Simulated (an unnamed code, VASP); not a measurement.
## Ni3O in VASP and in the unnamed code

The input INCAR:

```
SYSTEM = Ni3O
ALGO     = Normal         ! electronic algorithm
EDIFF    = 1E-7           ! SCF threshold, eV
EDIFFG   = -0.04          ! ionic threshold
ENCUT    = 600            ! plane-wave cutoff, eV
GGA      = PE             ! functional
IBRION   = 2              ! ionic algorithm
ISIF     = 3              ! what is computed and relaxed
ISMEAR   = 0              ! smearing method
ISPIN    = 2              ! spin polarisation
LASPH    = .TRUE.         ! aspherical terms in the spheres
LCHARG   = .FALSE.        ! write CHGCAR
LMAXMIX  = 4              ! l up to which the mixer works
LORBIT   = 11             ! projections on sites
LREAL    = .FALSE.        ! projectors in reciprocal space
LWAVE    = .FALSE.        ! write WAVECAR
MAGMOM   = 2 2 2 0        ! initial moments
NELM     = 150            ! most SCF steps
NSW      = 90             ! ionic steps
PREC     = Accurate       ! precision mode
SIGMA    = 0.1            ! smearing width, eV
```

Contents of KPOINTS:

```
k-points
0
G
  6 6 6
  0 0 0
```

POSCAR

```
Ni3O
1.0
    0.0000000000      2.5372305500      2.5372305500
    2.5372305500      0.0000000000      2.5372305500
    2.5372305500      2.5372305500      0.0000000000
Ni O
3 1
Direct
    0.2500000000      0.2500000000      0.2500000000
    0.7500000000      0.7500000000      0.7500000000
    0.5000000000      0.5000000000      0.5000000000
    0.0000000000      0.0000000000      0.0000000000
```

Input for the unnamed code:

```yaml
crystal:
  lattice:
    - [0.0, 2.53723055, 2.53723055]
    - [2.53723055, 0.0, 2.53723055]
    - [2.53723055, 2.53723055, 0.0]
  atoms:
    - { symbol: Ni, position: [0.25, 0.25, 0.25], spin: 2.0 }
    - { symbol: Ni, position: [0.75, 0.75, 0.75], spin: 2.0 }
    - { symbol: Ni, position: [0.5, 0.5, 0.5], spin: 2.0 }
    - { symbol: O, position: [0.0, 0.0, 0.0] }
basis:
  ecutwfc: 420
kpoints:
  mp_grid: { grid: [6, 6, 6] }
hamiltonian:
  xc: pbe
scf:
  occupations: { method: gaussian, width: 0.1 }
  lower_state_search: "off"
output:
  forces: true
  stress: true
  eigenvalues: true
  populations: true
magnetization:
  spin_polarized: true
relax:
  adjacent_minimum: "off"
  f_tol: 0.04
  max_steps: 70
  cell: { stress_tol: 0.4 }
```

Change from the starting cell: species swapped into the Mn3Si type (Fm-3m, No. 225).

Alike in both runs: task relaxation of cell and atoms; functional PBE; k mesh 6 × 6 × 6; occupations gaussian, width 0.1 eV; collinear spin.

```csv
,VASP,unnamed code
version,VASP 6.6.1,unnamed code
potentials or method,"VASP PAW PBE potentials, release 64 (Ni, O), cutoff 600 eV","scalar-relativistic, plane waves, PAW"
valence electrons in the cell,36,60
```

```tsv
	VASP	unnamed code	unnamed code less VASP
gap on the k mesh at the Fermi level, each at its own relaxed structure (eV)	none	none	-
net moment per atom (μB)	0.72	0.73	+0.012
size of the moment on the site where the two differ most (μB)	0.84	0.89	+0.058
relaxed volume (Å³/atom)	10.49	10.49	0.000
relaxed length of the cell vector where the two differ most in proportion (Å)	3.900	3.900	+0.0001
```

Site moments also hang on the region over which each program counts them. A gap of «none» marks a metal or a gap that the smearing closes. VASP's potentials hold 36 valence electrons a cell and the unnamed code's 60, so a difference there can come from the potentials and not from the codes.

Noted on VASP's run: the volume moved by over 15 %.

How long it took:

|  | VASP | unnamed code |
| --- | --- | --- |
| wall time | not given | 62 s |
| run on | 1 core | 1 thread |
| processor | AMD EPYC 7R13 | Intel Xeon at 2.5 GHz (Skylake/Cascade Lake) |
| launch command | `mpirun -np 1 vasp_std > vasp.out` | `dft run input.yaml --threads 1 --pin off --max-ram 2560MiB --backend cpu --events-out ev --progress --plain --runs-dir out` |

Each run was timed once on a shared host, so it is rough. The unnamed code's time covers its whole relaxation, of 9 steps. The unnamed code was a development build.
